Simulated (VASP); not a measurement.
Set up this calculation in VASP 6.6.1, as the native input.

```yaml
Task: molecular dynamics
Functional: PBE
Potentials_or_basis: VASP PAW PBE potentials, release 64 (Mg, Si)
Cutoff: 440 eV
k_mesh: 2 × 2 × 2, shifted
Occupations: gaussian, width 0.1 eV
Spin: no spin polarisation
Dipole_correction: no
Further_INCAR_settings: PREC = Normal; ALGO = Normal; EDIFF = 1e-05; ISYM = 0; MAXMIX = 40; IBRION = 0; POTIM = 2.0; NSW = 6
```

The structure of Mg2Si lies in POSCAR:

```
Mg2Si
1.0
    0.0000000000      3.1698179195      3.1698179195
    3.1698179195      0.0000000000      3.1698179195
    3.1698179195      3.1698179195      0.0000000000
Mg Si
2 1
Direct
    0.2500000000      0.2500000000      0.2500000000
    0.7500000000      0.7500000000      0.7500000000
    0.0000000000      0.0000000000      0.0000000000
```

The input as run:

INCAR

```
SYSTEM = Mg2Si
  PREC = Normal
  ENCUT = 440
  EDIFF = 1E-5
  ISMEAR = 0
  SIGMA = 0.1
  LREAL = .False.
  LASPH = .True.
  NELM = 120
  ALGO = Normal
  ISIF = 2
  LWAVE = .False.
  LCHARG = .False.
  GGA = PE
  IBRION = 0
  NSW = 6
  POTIM = 2.0
  TEBEG = 600.0
  TEEND = 600.0
  ISYM = 0
  NELMIN = 4
  RANDOM_SEED = 58 0 0
  MDALGO = 3
  LANGEVIN_GAMMA = 10 10
  GGA_COMPAT = .False.
  MAXMIX = 40
```

KPOINTS

```
Automatic mesh
0
Gamma
  2 2 2
  0.1 0.31 0.04
```

Potentials or basis: VASP PAW PBE potentials, release 64 (Mg, Si).

Launch:

```bash
$ cat potpaw_PBE.64/Mg/POTCAR potpaw_PBE.64/Si/POTCAR > POTCAR
$ mpirun -np 1 vasp_std > vasp.out
```

Wall time 2.4 min on 1 thread of Intel Xeon 8259CL, with other jobs on the host, peak memory 0.28 GiB.
